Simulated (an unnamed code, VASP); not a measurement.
## Te2Pb in VASP and in the unnamed code

File INCAR:

```
PREC = Accurate ; ENCUT = 520
EDIFF = 1E-7 ; ISMEAR = 0
SIGMA = 0.05 ; LREAL = False
LASPH = True ; NELM = 80
ALGO = Normal ; ISIF = 2
LWAVE = False ; LCHARG = True
GGA = PE ; LELF = True
LVHAR = True ; NBANDS = 20
```

File KPOINTS:

```
Automatic mesh
0
Gamma
  10 10 10
```

The input POSCAR:

```
Te2Pb
1.0
    2.1732783179      1.2547428218      6.2378068497
   -2.1732783179      1.2547428218      6.2378068497
    0.0000000000     -2.5094856437      6.2378068497
Pb Te
1 2
Direct
    0.0064125102      0.0064125102      0.0064125102
    0.2282444548      0.2282444548      0.2282444548
    0.7717555452      0.7717555452      0.7717555452
```

Input for the unnamed code:

```yaml
crystal:
  lattice:
    - [2.1732783179, 1.2547428218, 6.2378068497]
    - [-2.1732783179, 1.2547428218, 6.2378068497]
    - [0.0, -2.5094856437, 6.2378068497]
  atoms:
    - { symbol: Pb, position: [0.0064125102, 0.0064125102, 0.0064125102] }
    - { symbol: Te, position: [0.2282444548, 0.2282444548, 0.2282444548] }
    - { symbol: Te, position: [0.7717555452, 0.7717555452, 0.7717555452] }
basis:
  ecutwfc: 420
  ecutrho_ratio: 4
kpoints:
  mp_grid: { grid: [10, 10, 10] }
hamiltonian:
  xc: pbe
scf:
  occupations: { method: gaussian, width: 0.05 }
output:
  forces: true
  stress: true
  eigenvalues: true
```

Alike in both runs: task single point; functional PBE; k mesh 10 × 10 × 10; occupations gaussian, width 0.05 eV; no spin polarisation.

|  | VASP | unnamed code |
| --- | --- | --- |
| version | VASP 6.6.1 | unnamed code |
| potentials or method | VASP PAW PBE potentials, release 64 (Pb_d, Te), cutoff 520 eV | scalar-relativistic, plane waves, PAW |
| valence electrons in the cell | 26 | 46 |

```csv
,VASP,unnamed code,unnamed code less VASP
gap on the k mesh at the Fermi level (eV),none,none,-
pressure (GPa),0.2,0.2,+0.04
rms of the force components (eV/Å),0.225,0.224,-0.0007
```

Atom by atom the forces differ by 0.003 eV/Å (rms over components). A gap of «none» marks a metal or a gap that the smearing closes. VASP's potentials hold 26 valence electrons a cell and the unnamed code's 46, so a difference there can come from the potentials and not from the codes.

Spin-orbit coupling is off throughout.

Cost of the runs:

- unnamed code: 17 s of wall time on 2 threads of an Arm Neoverse V2, started by `dft run input.yaml --threads 2 --pin off --max-ram 2662MiB --backend cpu --events-out ev --progress --plain --runs-dir out`.

Each time is that of a single run on a shared host, so it is rough. A run may also have computed things that aren't shown. The unnamed code was a development build. These times show the scale of the cost.
